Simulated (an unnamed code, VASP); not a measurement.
LaAs in VASP and in the unnamed code

The input INCAR:

```
SYSTEM = LaAs
PREC     = Accurate       ! precision mode
ENCUT    = 400            ! plane-wave cutoff, eV
EDIFF    = 1E-6           ! SCF threshold, eV
ISMEAR   = 0              ! smearing method
SIGMA    = 0.01           ! smearing width, eV
LREAL    = .False.        ! projectors in reciprocal space
LASPH    = .True.         ! aspherical terms in the spheres
NELM     = 200            ! most SCF steps
ALGO     = Normal         ! electronic algorithm
ISIF     = 2              ! what is computed and relaxed
LWAVE    = .False.        ! write WAVECAR
LCHARG   = .True.         ! write CHGCAR
LDIPOL   = .True.       
IDIPOL   = 3            
DIPOL    = 0.5 0.5 0.333
LELF     = .True.         ! ELF
LVHAR    = .True.       
LVACPOTAV= .True.       
NBANDS   = 15             ! bands
GGA_COMPAT= .False.      
LMAXMIX  = 6              ! l up to which the mixer works
NELMDL   = -8
```

File KPOINTS:

```
regular mesh
0
Gamma
  6 6 1
  0 0 0
```

File POSCAR:

```
LaAs
1.0
    4.9471038796      0.0000000000      0.0000000000
   -2.4735519398      4.2843176349      0.0000000000
    0.0000000000      0.0000000000     24.6000000000
La As
1 1
Direct
    0.3333333333      0.6666666667      0.3332890364
    0.6666666667      0.3333333333      0.3333776303
```

Input for the unnamed code:

```yaml
crystal:
  lattice:
    - [4.9471038796, 0.0, 0.0]
    - [-2.4735519398, 4.2843176349, 0.0]
    - [0.0, 0.0, 24.6]
  atoms:
    - { symbol: La, position: [0.3333333333, 0.6666666667, 0.3332890364] }
    - { symbol: As, position: [0.6666666667, 0.3333333333, 0.3333776303] }
  periodic: [true, true, false]
kpoints:
  mp_grid: { grid: [6, 6, 1] }
  band_path:
    path: [[0.0, 0.0, 0.0], [0.5, 0.0, 0.0], [0.3333333333, 0.3333333333, 0.0]]
    npoints: 1
hamiltonian:
  xc: lda
scf:
  occupations: { method: fixed }
  n_extra_bands: 4
output:
  forces: true
  stress: true
  eigenvalues: true
```

Alike in both runs: task single point; functional LDA; k mesh 6 × 6 × 1; no spin polarisation.

|  | VASP | unnamed code |
| --- | --- | --- |
| version | VASP 6.6.1 | unnamed code |
| potentials or method | VASP PAW LDA potentials, release 64 (La, As) | plane waves, PAW |
| plane-wave cutoff (eV) | 400 | 420 |
| occupations | gaussian, width 0.01 eV | fixed |
| valence electrons in the cell | 16 | 26 |

```csv
,VASP,unnamed code,unnamed code less VASP
gap on the k mesh at the Fermi level (eV),1.16,1.15,-0.008
```

LDA's correlation is that of Perdew and Zunger in VASP and of Perdew and Wang (1992) in the unnamed code. VASP's potentials hold 16 valence electrons a cell and the unnamed code's 26, so a difference there can come from the potentials and not from the codes.

Neither program's run includes spin-orbit coupling.
